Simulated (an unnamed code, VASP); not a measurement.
## Ta: VASP beside the unnamed code

File INCAR:

```
SYSTEM = Ta
PREC     = Accurate       ! precision mode
ENCUT    = 520            ! plane-wave cutoff, eV
EDIFF    = 1E-7           ! SCF threshold, eV
ISMEAR   = 0              ! smearing method
SIGMA    = 0.15           ! smearing width, eV
LREAL    = .False.        ! projectors in reciprocal space
LASPH    = .True.         ! aspherical terms in the spheres
NELM     = 80             ! most SCF steps
ALGO     = Fast           ! electronic algorithm
ISIF     = 2              ! what is computed and relaxed
LWAVE    = .False.        ! write WAVECAR
LCHARG   = .False.        ! write CHGCAR
GGA      = CA             ! functional
NBANDS   = 12             ! bands
```

Contents of KPOINTS:

```
regular mesh
0
Gamma
  22 22 22
  0 0 0
```

Contents of POSCAR:

```
Ta
1.0
   -2.0299059403      1.6720501819      1.6720501819
    1.6720501819     -2.0299059403      1.6720501819
    1.6720501819      1.6720501819     -2.0299059403
Ta
1
Direct
    0.0000000000      0.0000000000      0.0000000000
```

Input for the unnamed code:

```yaml
crystal:
  lattice:
    - [-2.0299059403, 1.6720501819, 1.6720501819]
    - [1.6720501819, -2.0299059403, 1.6720501819]
    - [1.6720501819, 1.6720501819, -2.0299059403]
  atoms:
    - { symbol: Ta, position: [0.0, 0.0, 0.0] }
basis:
  ecutwfc: 420
kpoints:
  mp_grid: { grid: [22, 22, 22] }
hamiltonian:
  xc: lda
scf:
  occupations: { method: gaussian, width: 0.15 }
output:
  forces: true
  stress: true
  eigenvalues: true
```

Alike in both runs: task single point; functional LDA; k mesh 22 × 22 × 22; occupations gaussian, width 0.15 eV; no spin polarisation.

|  | VASP | unnamed code |
| --- | --- | --- |
| version | VASP 6.6.1 | unnamed code |
| potentials or method | VASP PAW LDA potentials, release 64 (Ta_pv) | scalar-relativistic, plane waves, PAW |
| plane-wave cutoff (eV) | 520 | 420 |
| valence electrons in the cell | 11 | 13 |

```tsv
	VASP	unnamed code	unnamed code less VASP
gap on the k mesh at the Fermi level (eV)	none	none	-
pressure (GPa)	15.4	14.1	-1.34
traceless stress, the component that is largest in VASP (GPa)	37.65	37.06	-0.592
```

LDA's correlation is that of Perdew and Zunger in VASP and of Perdew and Wang (1992) in the unnamed code. A gap of «none» marks a metal or a gap that the smearing closes. VASP's potentials hold 11 valence electrons a cell and the unnamed code's 13, so a difference there can come from the potentials and not from the codes.

Neither program's run includes spin-orbit coupling.
